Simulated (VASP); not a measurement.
Wanted: the native input for a VASP 6.6.1 run.

```yaml
Task: single point
Functional: PBE
Potentials_or_basis: VASP PAW PBE potentials, release 64 (B, As)
Cutoff: 500 eV
k_mesh: 3 × 4 × 4
Occupations: gaussian, width 0.2 eV
Spin: no spin polarisation
Dipole_correction: no
Further_INCAR_settings: ALGO = Normal; EDIFF = 1e-06; NBANDS = 27
```

The structure of B3As5 lies in POSCAR:

```
B3As5
1.0
    5.1753189020      0.0000000000      0.0000000000
    0.0000000000      4.6065888602      3.1713676099
    0.0000000000     -4.6065888602      3.1713676099
B As
3 5
Direct
    0.0000000000      0.4411479052      0.7907413049
    0.0000000000      0.7907413049      0.4411479052
    0.5000000000      0.3087355091      0.3087355091
    0.7380666496      0.1604528892      0.5320576705
    0.2619333504      0.5320576705      0.1604528892
    0.7380666496      0.5320576705      0.1604528892
    0.2619333504      0.1604528892      0.5320576705
    0.0000000000      0.8108865814      0.8108865814
```

The cell was generated, and may not be a known phase.

The input as run:

INCAR

```
SYSTEM = B3As5
ALGO = Normal
EDIFF = 1E-6
ENCUT = 500
GGA = PE
GGA_COMPAT = .False.
ISIF = 2
ISMEAR = 0
LASPH = .True.
LCHARG = .True.
LELF = .True.
LREAL = .False.
LVHAR = .True.
LWAVE = .False.
NBANDS = 27
NELM = 120
PREC = Accurate
SIGMA = 0.2
```

KPOINTS

```
k-points
0
Gamma
  3 4 4
  0 0 0
```

Potentials or basis: VASP PAW PBE potentials, release 64 (B, As).

Run with:

```console
$ cat potpaw_PBE.64/B/POTCAR potpaw_PBE.64/As/POTCAR > POTCAR
$ mpirun -np 1 vasp_std > vasp.out
```

It gave:

```
Pressure               : 0.7 GPa
Largest force          : 0.092 eV/Å
Band gap on the k mesh : zero (bands 17 and 18 overlap by 0.35 eV)
```

Caveat: the k points lie up to 0.40 Å⁻¹ apart; semilocal functionals underestimate gaps, and a narrow one can read as zero.

Wall time 110 s on 1 thread of Intel Xeon 8259CL, with other jobs on the host, peak memory 0.26 GiB.
